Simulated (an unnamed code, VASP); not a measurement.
## K in VASP and in the unnamed code

Contents of POSCAR:

```
K
1.0
    4.3820637586      0.0000000000      0.0000000000
    0.0000000000      4.3820637586      0.0000000000
    0.0000000000      0.0000000000      3.9482394465
K
1
Direct
    0.0000000000      0.0000000000      0.0000000000
```

The input INCAR.step1:

```
SYSTEM = K
PREC = Accurate
ENCUT = 520
ISMEAR = 0
SIGMA = 0.15
LREAL = .False.
LASPH = .True.
NELM = 60
NBANDS = 10
GGA = PE
ALGO = Normal
EDIFF = 1E-4
LWAVE = .True.
LCHARG = .False.
```

File INCAR.step2:

```
SYSTEM = K
PREC = Accurate
ENCUT = 520
EDIFF = 1E-6
ISMEAR = 0
SIGMA = 0.15
LREAL = .False.
LASPH = .True.
NELM = 60
ALGO = Normal
ISIF = 2
LWAVE = .False.
LCHARG = .False.
METAGGA = R2SCAN
LMIXTAU = .True.
NBANDS = 10
ISTART = 1
```

File KPOINTS:

```
Automatic mesh
0
Gamma
  12 12 12
  0 0 0
```

Input for the unnamed code:

```yaml
crystal:
  lattice:
    - [4.3820637586, 0.0, 0.0]
    - [0.0, 4.3820637586, 0.0]
    - [0.0, 0.0, 3.9482394465]
  atoms:
    - { symbol: K, position: [0.0, 0.0, 0.0] }
basis:
  ecutwfc: 500
kpoints:
  mp_grid: { grid: [12, 12, 12] }
hamiltonian:
  xc: r2scan
scf:
  occupations: { method: gaussian, width: 0.15 }
output:
  forces: true
  stress: true
  eigenvalues: true
```

Alike in both runs: task single point; functional r2SCAN; k mesh 12 × 12 × 12; occupations gaussian, width 0.15 eV; no spin polarisation.

|  | VASP | unnamed code |
| --- | --- | --- |
| version | VASP 6.6.1 | unnamed code |
| potentials or method | VASP PAW PBE potentials, release 64 (K_sv) | scalar-relativistic, plane waves, PAW |
| plane-wave cutoff (eV) | 520 | 500 |
| valence electrons in the cell | 9 | 9 |

```csv
,VASP,unnamed code,unnamed code less VASP
gap on the k mesh at the Fermi level (eV),none,none,-
pressure (GPa),0.2,0.2,+0.02
"traceless stress, the component that is largest in VASP (GPa)",0.82,0.82,-0.004
```

VASP's potentials were made for PBE, not for r2SCAN. A gap of «none» marks a metal or a gap that the smearing closes. With one functional, cell and mesh, what is left measures potentials, basis and numerics.

Cost of the runs:

- unnamed code: 3.9 s of wall time on 1 thread of an AMD EPYC 9R45 (Zen 5), started by `dft run input.yaml --threads 1 --pin off --max-ram 2048MiB --backend cpu --events-out ev --progress --plain --runs-dir out`.

Each run was timed once on a host shared with other jobs, which can slow it. A time includes anything else that the run computed. The unnamed code was a development build.
